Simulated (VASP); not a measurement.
Runs of VASP 6.6.1 on LiBr. The structure is that of space group Fm-3m (No. 225), or close to it. The cells are those of the table. 

```csv
level,potentials or basis,cell,k mesh,cutoff (eV),smearing,gap on the mesh (eV),pressure (GPa)
LDA,"VASP PAW LDA potentials, release 64 (Br, Li_sv)","a = 3.916 Å, angles 60.0°, 2 atoms",8 × 8 × 8,750,fermi-dirac 0.05 eV,4.57,-3.2
r2SCAN,"VASP PAW PBE potentials, release 64 (Br, Li_sv)","a = 3.837 Å, angles 60.0°, 2 atoms",8 × 8 × 8,830,fermi-dirac 0.05 eV,(d),(c)
LDA,"VASP PAW LDA potentials, release 64 (Br, Li_sv)","a = 3.941 Å, angles 60.0°, 2 atoms",8 × 8 × 8,750,fermi-dirac 0.05 eV,4.49,-3.5
LDA,"VASP PAW LDA potentials, release 64 (Br, Li_sv)","a = 3.864 Å, angles 60.0°, 2 atoms",8 × 8 × 8,750,fermi-dirac 0.05 eV,4.75,-2.4
PBE,"VASP PAW PBE potentials, release 64 (Br, Li_sv)","a = 3.890 Å, angles 60.0°, 2 atoms",5 × 5 × 5,750,fermi-dirac 0.03 eV,4.94,0.1
LDA,"VASP PAW LDA potentials, release 64 (Br, Li_sv)","a = 3.966 Å, angles 60.0°, 2 atoms",8 × 8 × 8,750,fermi-dirac 0.05 eV,4.42,-3.8
LDA,"VASP PAW LDA potentials, release 64 (Br, Li_sv)","a = 3.890 Å, angles 60.0°, 2 atoms",8 × 8 × 8,750,fermi-dirac 0.05 eV,4.66,-2.8
r2SCAN,"VASP PAW PBE potentials, release 64 (Br, Li_sv)","a = 3.864 Å, angles 60.0°, 2 atoms",8 × 8 × 8,830,fermi-dirac 0.05 eV,5.97,(a)
LDA,"VASP PAW LDA potentials, release 64 (Br, Li_sv)","a = 3.837 Å, angles 60.0°, 2 atoms",8 × 8 × 8,750,fermi-dirac 0.05 eV,4.84,-1.9
LDA,"VASP PAW LDA potentials, release 64 (Br, Li_sv)","a = 3.811 Å, angles 60.0°, 2 atoms",8 × 8 × 8,750,fermi-dirac 0.05 eV,4.94,-1.4
r2SCAN,"VASP PAW PBE potentials, release 64 (Br, Li_sv)","a = 3.811 Å, angles 60.0°, 2 atoms",8 × 8 × 8,830,fermi-dirac 0.05 eV,(b),1.2
```

Alike in all rows: task single point; no spin polarisation.

**Question.** Estimate the missing entries.

**Answer.** (a) -0.2; (b) 6.19; (c) 0.4; (d) 6.08.

Caveats: the cell stands under tension (at least some runs); the PAW data sets were made with another functional, which shifts forces and pressure a little (at least some runs).

A k mesh can miss the band edges, and the runs leave out spin-orbit coupling on Br.

Wall time of the runs with 2 atoms in the input: PBE single point, 5.7 s; LDA single point (5 runs), 10 to 11 s each; r2SCAN single point (3 runs), 70 to 76 s each. They ran on one MPI rank of AMD EPYC 9R45 (Zen 5). Launch command: `mpirun -np 1 vasp_std > vasp.out`. The times give a sense of scale, and aren't a controlled comparison. The hosts were shared with other jobs.
